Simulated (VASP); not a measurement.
Runs of VASP 6.6.1 on SnO2. The structure is that of space group P6_3/mmc (No. 194), or close to it. The cells are those of the table. 

| cell | gap on the mesh (eV) | pressure (GPa) | largest force (eV/Å) |
| --- | --- | --- | --- |
| a = 3.298, b = 3.298, c = 9.993 Å, angles 90.0, 90.0, 120.0°, 6 atoms | 1.46 | -5.0 | 0.06 |
| a = 3.297, b = 3.297, c = 10.193 Å, angles 90.0, 90.0, 120.0°, 6 atoms | (b) | (a) | 0.27 |
| a = 3.210, b = 3.210, c = 10.753 Å, angles 90.0, 90.0, 120.0°, 6 atoms | 2.12 | -2.4 | 0.46 |
| a = 3.253, b = 3.253, c = 10.469 Å, angles 90.0, 90.0, 120.0°, 6 atoms | 1.83 | -4.4 | 0.35 |
| a = 3.168, b = 3.168, c = 11.044 Å, angles 90.0, 90.0, 120.0°, 6 atoms | 2.38 | (c) | 0.59 |

Alike in all rows: task single point; level PBE+D3(BJ); potentials or basis VASP PAW PBE potentials, release 64 (Sn_d, O); no spin polarisation; k mesh 12 × 12 × 4; cutoff (eV) 520; smearing gaussian 0.05 eV.

Question: Fill in the values left out.

Answer: (a) -6.3; (b) 1.52; (c) -0.4.

Caveats: spin-orbit coupling is left out, which moves the levels of the heavy elements; the stress differs along the axes, from -8 to 0 GPa (at least some runs); the stress differs along the axes, from -9 to -2 GPa (at least some runs); the cell stands under tension (at least some runs); the stress differs along the axes, from -5 to 2 GPa (at least some runs).

A k mesh can miss the band edges, and the runs leave out spin-orbit coupling on Sn.

Time and hardware: 5 timed runs behind this (PBE+D3(BJ) single point; inputs of 6 atoms) took 3.7 to 5.8 min of wall time each (median 4.8 min), on one MPI rank of virtual AMD Turin. Launch command: `mpirun -np 1 vasp_std > vasp.out`. The hosts were shared with other jobs, which can slow a run.
